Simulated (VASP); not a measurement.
# HRh8 (Fm-3m) in VASP: notebook

Runs on HRh8. Level: PBE. Tasks: single point, relaxation of cell and atoms.

Everything below comes from runs of VASP 6.6.1. Logs are shortened: lines on timing, memory, paths and dates and some standing lists are left out, and cuts for length are marked.

## (1) The cell of the first run

Symmetry: Fm-3m, No. 225, cubic system. The conventional cell has a = 7.726 Å, b = 7.726 Å, c = 7.726 Å, α = 90.00°, β = 90.00°, γ = 90.00°. Rh (site symmetry -43m) has 12 Rh at 2.73 Å and 4 H at 3.35 Å within 3.6 Å. Rh (site symmetry 4mm) has 1 H at 1.96 Å and 12 Rh at 2.69 to 2.77 Å within 2.8 Å. Within 2.6 Å of H (site symmetry m-3m) lie 6 Rh at 1.96 Å.

## (2) Single point, PBE

Contents of INCAR:

```
ALGO     = Normal         # electronic algorithm
EDIFF    = 1E-6           # SCF threshold, eV
ENCUT    = 520            # plane-wave cutoff, eV
GGA      = PE             # functional
ISIF     = 2              # what is computed and relaxed
ISMEAR   = 0              # smearing method
LASPH    = True           # aspherical terms in the spheres
LCHARG   = False          # write CHGCAR
LREAL    = False          # projectors in reciprocal space
LWAVE    = False          # write WAVECAR
NBANDS   = 70             # bands
NELM     = 100            # most SCF steps
PREC     = Accurate       # precision mode
SIGMA    = 0.1            # smearing width, eV
```

Contents of KPOINTS:

```
k-points
0
Gamma
  4 4 4
```

Contents of POSCAR:

```
HRh8
1.0
    0.0000000000      3.8631494377      3.8631494377
    3.8631494377      0.0000000000      3.8631494377
    3.8631494377      3.8631494377      0.0000000000
Rh H
8 1
Direct
    0.0000000000      0.0000000000      0.0000000000
   -0.0036686869     -0.0036686869      0.5036686869
   -0.0036686869      0.5036686869     -0.0036686869
   -0.0036686869      0.5036686869      0.5036686869
    0.5036686869     -0.0036686869     -0.0036686869
    0.5036686869     -0.0036686869      0.5036686869
    0.5036686869      0.5036686869     -0.0036686869
    0.5000000000      0.5000000000      0.5000000000
    0.2500000000      0.2500000000      0.2500000000
```

Potentials or basis: VASP PAW PBE potentials, release 64 (Rh_pv, H).

The run is started by

```
$ cat potpaw_PBE.64/Rh_pv/POTCAR potpaw_PBE.64/H/POTCAR > POTCAR
$ mpirun -np 1 vasp_std > vasp.out
```

OUTCAR:

```text
EDIFF = 1E-6
   ENCUT = 520
   GGA = PE
   ISIF = 2
   ISMEAR = 0
   LASPH = True
   LREAL = False
   NELM = 100
   PREC = Accurate

 ion  position               nearest neighbor table
   1  0.000  0.000  0.000-   5 2.73   6 2.73   7 2.73   3 2.73   4 2.73   7 2.73   2 2.73   4 2.73
                             6 2.73   2 2.73   3 2.73   5 2.73
   2  0.996  0.996  0.504-   9 1.96   4 2.69   5 2.69   6 2.69   3 2.69   1 2.73   8 2.73   8 2.73
                             1 2.73   3 2.77   5 2.77   4 2.77   6 2.77
   3  0.996  0.504  0.996-   9 1.96   4 2.69   5 2.69   7 2.69   2 2.69   1 2.73   8 2.73   8 2.73
                             1 2.73   4 2.77   7 2.77   2 2.77   5 2.77
   4  0.996  0.504  0.504-   9 1.96   3 2.69   6 2.69   7 2.69   2 2.69   8 2.73   8 2.73   1 2.73
                             1 2.73   7 2.77   3 2.77   6 2.77   2 2.77
   5  0.504  0.996  0.996-   9 1.96   3 2.69   6 2.69   7 2.69   2 2.69   1 2.73   8 2.73   8 2.73
                             1 2.73   7 2.77   3 2.77   2 2.77   6 2.77
   6  0.504  0.996  0.504-   9 1.96   4 2.69   5 2.69   7 2.69   2 2.69   8 2.73   8 2.73   1 2.73
                             1 2.73   5 2.77   4 2.77   7 2.77   2 2.77
   7  0.504  0.504  0.996-   9 1.96   4 2.69   5 2.69   6 2.69   3 2.69   8 2.73   8 2.73   1 2.73
                             1 2.73   5 2.77   4 2.77   6 2.77   3 2.77
   8  0.500  0.500  0.500-   4 2.73   6 2.73   7 2.73   3 2.73   5 2.73   7 2.73   2 2.73   5 2.73
                             6 2.73   2 2.73   3 2.73   4 2.73
   9  0.250  0.250  0.250-   2 1.96   3 1.96   4 1.96   5 1.96   6 1.96   7 1.96

  LATTYP: Found a face centered cubic cell.
 ALAT       =     7.7262988754

  Lattice vectors:

 A1 = (   0.0000000000,   3.8631494377,   3.8631494377)
 A2 = (   3.8631494377,   0.0000000000,   3.8631494377)
 A3 = (   3.8631494377,   3.8631494377,   0.0000000000)

Analysis of symmetry for initial positions (statically):
=====================================================================
 Subroutine PRICEL returns:
 Original cell was already a primitive cell.

 Routine SETGRP: Setting up the symmetry group for a
 face centered cubic supercell.

 Subroutine GETGRP returns: Found 48 space group operations
 (whereof 24 operations were pure point group operations)
 out of a pool of 48 trial point group operations.

The static configuration has the point symmetry T_d .
 The point group associated with its full space group is O_h .

Analysis of symmetry for dynamics (positions and initial velocities):
=====================================================================
 Subroutine PRICEL returns:
 Original cell was already a primitive cell.

 Routine SETGRP: Setting up the symmetry group for a
 face centered cubic supercell.

 Subroutine GETGRP returns: Found 48 space group operations
 (whereof 24 operations were pure point group operations)
 out of a pool of 48 trial point group operations.

The dynamic configuration has the point symmetry T_d .
 The point group associated with its full space group is O_h .

 Subroutine INISYM returns: Found 48 space group operations
 (whereof 24 operations are pure point group operations),
 and found     1 'primitive' translations

----------------------------------------------------------------------------------------

                                     Primitive cell

  volume of cell :     115.3067

  direct lattice vectors                    reciprocal lattice vectors
     0.000000000  3.863149438  3.863149438    -0.129428076  0.129428076  0.129428076
     3.863149438  0.000000000  3.863149438     0.129428076 -0.129428076  0.129428076
     3.863149438  3.863149438  0.000000000     0.129428076  0.129428076 -0.129428076

  length of vectors
     5.463318328  5.463318328  5.463318328     0.224176004  0.224176004  0.224176004

  position of ions in fractional coordinates (direct lattice)
     0.000000000  0.000000000  0.000000000
     0.996331313  0.996331313  0.503668687
     0.996331313  0.503668687  0.996331313
     0.996331313  0.503668687  0.503668687
     0.503668687  0.996331313  0.996331313
     0.503668687  0.996331313  0.503668687
     0.503668687  0.503668687  0.996331313
     0.500000000  0.500000000  0.500000000
     0.250000000  0.250000000  0.250000000

  ion indices of the primitive-cell ions
   primitive index   ion index
                 1           1
                 2           2
                 3           3
                 4           4
                 5           5
                 6           6
                 7           7
                 8           8
                 9           9

----------------------------------------------------------------------------------------

 KPOINTS: k-points

Automatic generation of k-mesh.
 Grid dimensions read from file:
 generate k-points for:    4    4    4

 Generating k-lattice:

  Cartesian coordinates                     Fractional coordinates (reciprocal lattice)
    -0.032357019  0.032357019  0.032357019     0.250000000  0.000000000  0.000000000
     0.032357019 -0.032357019  0.032357019     0.000000000  0.250000000  0.000000000
     0.032357019  0.032357019 -0.032357019     0.000000000  0.000000000  0.250000000

  Length of vectors
     0.056044001  0.056044001  0.056044001

  Shift w.r.t. Gamma in fractional coordinates (k-lattice)
     0.000000000  0.000000000  0.000000000

 Subroutine IBZKPT returns following result:
 ===========================================

 Found      8 irreducible k-points:

 Following reciprocal coordinates:
            Coordinates               Weight
  0.000000  0.000000  0.000000      1.000000
  0.250000  0.000000  0.000000      8.000000
  0.500000  0.000000  0.000000      4.000000
  0.250000  0.250000  0.000000      6.000000
  0.500000  0.250000  0.000000     24.000000
 -0.250000  0.250000  0.000000     12.000000
  0.500000  0.500000  0.000000      3.000000
 -0.250000  0.500000  0.250000      6.000000
   k-points           NKPTS =      8   k-points in BZ     NKDIM =      8   number of bands    NBANDS=     70
   number of dos      NEDOS =    301   number of ions     NIONS =      9
   total plane-waves  NPLWV =  74088
   dimension x,y,z NGX =    42 NGY =   42 NGZ =   42
   dimension x,y,z NGXF=    84 NGYF=   84 NGZF=   84
   ions per type =               8   1
   NGX,Y,Z   is equivalent  to a cutoff of  12.78, 12.78, 12.78 a.u.
   NGXF,Y,Z  is equivalent  to a cutoff of  25.56, 25.56, 25.56 a.u.
 SYSTEM =  unknown system
   PREC   = accura    normal or accurate (medium, high low for compatibility)
   ISTART =      0    job   : 0-new  1-cont  2-samecut
   ICHARG =      2    charge: 1-file 2-atom 10-const
   ISPIN  =      1    spin polarized calculation?
   LNONCOLLINEAR =      F non collinear calculations
   LSORBIT =      F    spin-orbit coupling
   LASPH  =      T    aspherical Exc in radial PAW
   ENCUT  =  520.0 eV  38.22 Ry    6.18 a.u.  10.16 10.16 10.16*2*pi/ulx,y,z
   NELM   =    100;   NELMIN=  2; NELMDL= -5     # of ELM steps
   EDIFF  = 0.1E-05   stopping-criterion for ELM
   LREAL  =      F    real-space projection
   EDIFFG = 0.1E-04   stopping-criterion for IOM
   NSW    =      0    number of steps for IOM
   IBRION =     -1    ionic relax: 0-MD 1-quasi-New 2-CG
   NFREE  =      0    steps in history (QN), initial steepest desc. (CG)
   ISIF   =      2    stress and relaxation
   ISYM   =      2    0-nonsym 1-usesym 2-fastsym
   POTIM  = 0.5000    time-step for ionic-motion
   TEBEG  =    0.0;   TEEND  =   0.0 temperature during run
   PSTRESS=    0.0 pullay stress
   NELECT =     121.0000    total number of electrons
   NUPDOWN=      -1.0000    fix difference up-down
   EMIN   =  10.00;   EMAX   =-10.00  energy-range for DOS
   EFERMI =   0.00;   METHOD = LEGACY
   ISMEAR =     0;   SIGMA  =   0.10  broadening in eV -4-tet -1-fermi 0-gaus
   EFERMI_NEDOS =   21; number of points for ismear=-14 and -15
   IALGO  =     38    algorithm
   IMIX   =      4    mixing-type and parameters
     AMIX     =   0.40;   BMIX     =  1.00
     AMIX_MAG =   1.60;   BMIX_MAG =  1.00
  volume/ion in A,a.u.               =      12.81        86.46
  Fermi-wavevector in a.u.,A,eV,Ry     =   1.663611  3.143769 37.655505  2.767602
  Thomas-Fermi vector in A             =   2.750298
   LORBIT       =      0    0 simple, 1 ext, 2 COOP (PROOUT), +10 PAW based schemes
   GGA     = PE    functional components
   LHFCALC =     F    Hartree Fock is set to
   AEXX    =    0.0000 exact exchange contribution
   IVDW    =     0    specifies the selected vdW correction
   LEPSILON=     F    determine dielectric tensor
   LRPA    =     F    only Hartree local field effects (RPA)
 non-spin polarized calculation
 Gauss-broadening in eV      SIGMA  =   0.10
  energy-cutoff  :      520.00
  volume of cell :      115.31
 maximum number of plane-waves:      3138
 NGX is ok and might be reduce to    42

 number of electron     121.0000008 magnetization

 Free energy of the ion-electron system (eV)
  ---------------------------------------------------
  ext. energy  EPLUGINS =         0.00000000
  ---------------------------------------------------
  free energy    TOTEN  =       -61.01735012 eV

  energy without entropy =      -60.93443783  energy(sigma->0) =      -60.97589398

 E-fermi :  11.3232     XC(G=0): -13.8078

 val. band max:       11.3214107022   @ k =   0.2500   0.0000   0.0000
 cond. band min:      11.3314901860   @ k =  -0.2500   0.5000   0.2500
 fundamental gap:      0.0100794839
 Fermi energy:        11.3232043824

 k-point     1 :       0.0000    0.0000    0.0000
  band No.  band energies     occupation
      1     -35.7144      2.00000
      2     -35.6059      2.00000
      3     -35.6059      2.00000
      4     -35.6059      2.00000
      5     -35.6006      2.00000
      6     -35.6006      2.00000
[... 62 lines left out ...]
     69      12.2236      0.00000
     70      14.2793      0.00000
[... 509 lines left out ...]
     69      15.8789      0.00000
     70      16.7238      0.00000

------------------------ aborting loop because EDIFF is reached ----------------------------------------

  FORCE on cell =-STRESS in cart. coord.  units (eV):
  Direction    XX          YY          ZZ          XY          YZ          ZX
  --------------------------------------------------------------------------------------
  -------------------------------------------------------------------------------------
  Total        0.0086098      0.0086098      0.0086098      0.0000000     -0.0000000      0.0000000
  in kB        0.1196324      0.1196324      0.1196324      0.0000000     -0.0000000      0.0000000
  external PRESSURE =       0.1196324 kB  Pullay stress =       0.0000000 kB

 VOLUME and BASIS-vectors are now :
 -----------------------------------------------------------------------------
  energy-cutoff  :      520.00
  volume of cell :      115.31
      direct lattice vectors                 reciprocal lattice vectors
     0.000000000  3.863149438  3.863149438    -0.129428076  0.129428076  0.129428076
     3.863149438  0.000000000  3.863149438     0.129428076 -0.129428076  0.129428076
     3.863149438  3.863149438  0.000000000     0.129428076  0.129428076 -0.129428076

 POSITION                                       TOTAL-FORCE (eV/Angst)
 -----------------------------------------------------------------------------------
      0.00000      0.00000      0.00000        -0.000000     -0.000000     -0.000000
      5.79472      5.79472      7.69795        -0.000000     -0.000000     -0.028218
      5.79472      7.69795      5.79472        -0.000000     -0.028218     -0.000000
      3.89149      5.79472      5.79472         0.028218     -0.000000     -0.000000
      7.69795      5.79472      5.79472        -0.028218     -0.000000     -0.000000
      5.79472      3.89149      5.79472        -0.000000      0.028218     -0.000000
      5.79472      5.79472      3.89149        -0.000000     -0.000000      0.028218
      3.86315      3.86315      3.86315        -0.000000     -0.000000     -0.000000
      1.93157      1.93157      1.93157        -0.000000     -0.000000     -0.000000
 -----------------------------------------------------------------------------------
    total drift:                               -0.000000     -0.000000      0.000000

  FREE ENERGIE OF THE ION-ELECTRON SYSTEM (eV)
  ---------------------------------------------------
  free  energy   TOTEN  =       -61.0173501186 eV

  energy  without entropy=      -60.9344378314  energy(sigma->0) =      -60.97589398
```

It took 45 s on 1 thread of Intel Xeon 6975P-C (Granite Rapids), shared host; peak memory 0.26 GiB.

Results:

| Quantity | Value |
| --- | --- |
| Free energy | -61.0174 eV |
| Pressure | 0.0 GPa |
| Largest force | 0.028 eV/Å |
| Band gap on the k mesh | zero (an odd number of electrons rules out a gap without spin polarisation) |

Forces on the atoms (eV/Å):
```
Rh   0.000  0.000  0.000
Rh   0.000  0.000 -0.028
Rh   0.000 -0.028  0.000
Rh   0.028  0.000  0.000
Rh  -0.028  0.000  0.000
Rh   0.000  0.028  0.000
Rh   0.000  0.000  0.028
Rh   0.000  0.000  0.000
H    0.000  0.000  0.000
```

Levels at points of the mesh, in eV from the Fermi level:
```csv
k point,band 56,band 57,band 58,band 59,band 60,band 61,band 62,band 63,band 64,band 65
"(0.00, 0.00, 0.00)",0.45,0.45,0.47,0.50,0.50,0.68,0.68,0.68,0.82,0.82
"(0.50, 0.00, 0.00)",-1.37,-0.89,-0.89,-0.80,-0.80,0.55,0.57,0.57,0.58,0.58
"(0.50, 0.50, 0.00)",-1.44,-1.25,-1.14,-1.14,-1.06,-1.06,-1.05,-0.40,-0.25,0.82
```

## (3) Single point, PBE

This run uses another cell than the first one, of 12.77 Å³/atom.

Contents of INCAR:

```
SYSTEM = HRh8
ALGO = Fast ; EDIFF = 1E-7
ENCUT = 520 ; GGA = PE
ISIF = 2 ; ISMEAR = 0
LASPH = .True. ; LCHARG = .True.
LELF = .True. ; LREAL = .False.
LVHAR = .True. ; LWAVE = .False.
NBANDS = 70 ; NELM = 100
PREC = Accurate ; SIGMA = 0.1
```

Contents of KPOINTS:

```
k-points
0
Gamma
  8 8 8
  0 0 0
```

Contents of POSCAR:

```
HRh8
1.0
    0.0000000000      3.8589013971      3.8589013971
    3.8589013971      0.0000000000      3.8589013971
    3.8589013971      3.8589013971      0.0000000000
Rh H
8 1
Direct
    0.0000000000      0.0000000000      0.0000000000
   -0.0035494812     -0.0035494812      0.5035494812
   -0.0035494812      0.5035494812     -0.0035494812
   -0.0035494812      0.5035494812      0.5035494812
    0.5035494812     -0.0035494812     -0.0035494812
    0.5035494812     -0.0035494812      0.5035494812
    0.5035494812      0.5035494812     -0.0035494812
    0.5000000000      0.5000000000      0.5000000000
    0.2500000000      0.2500000000      0.2500000000
```

Potentials or basis: VASP PAW PBE potentials, release 64 (Rh_pv, H).

The run is started by

```
$ cat potpaw_PBE.64/Rh_pv/POTCAR potpaw_PBE.64/H/POTCAR > POTCAR
$ mpirun -np 1 vasp_std > vasp.out
```

Wall time 3.2 min (1 thread of Intel Xeon 6975P-C (Granite Rapids), shared host); peak memory 0.36 GiB.

It converged, with:

- Free energy: -61.2688 eV
- Pressure: 0.0 GPa
- Band gap on the k mesh: zero (an odd number of electrons rules out a gap without spin polarisation)

Levels at points of the mesh, in eV from the Fermi level:
```tsv
k point	band 58	band 59	band 60	band 61	band 62	band 63
(0.00, 0.00, 0.00)	0.47	0.52	0.52	0.72	0.72	0.72
(0.50, 0.00, 0.00)	-0.88	-0.80	-0.80	0.56	0.58	0.58
(0.50, 0.50, 0.00)	-1.14	-1.14	-1.05	-1.05	-1.05	-0.40
```

[end of part 1 of 2]
